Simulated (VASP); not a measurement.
Set up this calculation in VASP 6.6.1, as the native input.

```yaml
Task: single point
Functional: PBE
Potentials_or_basis: VASP PAW PBE potentials, release 64 (Nb_sv)
Cutoff: 520 eV
k_mesh: 16 × 16 × 16
Occupations: fermi-dirac, width 0.08 eV
Spin: no spin polarisation
Dipole_correction: no
Further_INCAR_settings: ALGO = Normal; EDIFF = 1e-06; NBANDS = 12
```

The structure of Nb lies in POSCAR:

```
Nb
1.0
   -1.6325457000      1.6325457000      1.6325457000
    1.6325457000     -1.6325457000      1.6325457000
    1.6325457000      1.6325457000     -1.6325457000
Nb
1
Direct
    0.0000000000      0.0000000000      0.0000000000
```

This cell differs from its parent crystal: volume scaled by 0.96.

These files were run (other wordings do the same):

INCAR

```
PREC = Accurate ; ENCUT = 520
EDIFF = 1E-6 ; ISMEAR = -1
SIGMA = 0.08 ; LREAL = F
LASPH = T ; NELM = 100
ALGO = Normal ; ISIF = 2
LWAVE = F ; LCHARG = T
GGA = PE ; LELF = T
LVHAR = T ; NBANDS = 12
```

KPOINTS

```
regular mesh
0
Gamma
  16 16 16
```

Potentials or basis: VASP PAW PBE potentials, release 64 (Nb_sv).

The run is started by

```bash
$ cat potpaw_PBE.64/Nb_sv/POTCAR > POTCAR
$ mpirun -np 1 vasp_std > vasp.out
```

It gave:

```
Pressure : 7.1 GPa
```

Wall time 10 s on 1 thread of Intel(R) Xeon(R) 6975P-C (Granite Rapids) (shared host), peak memory 0.15 GiB.
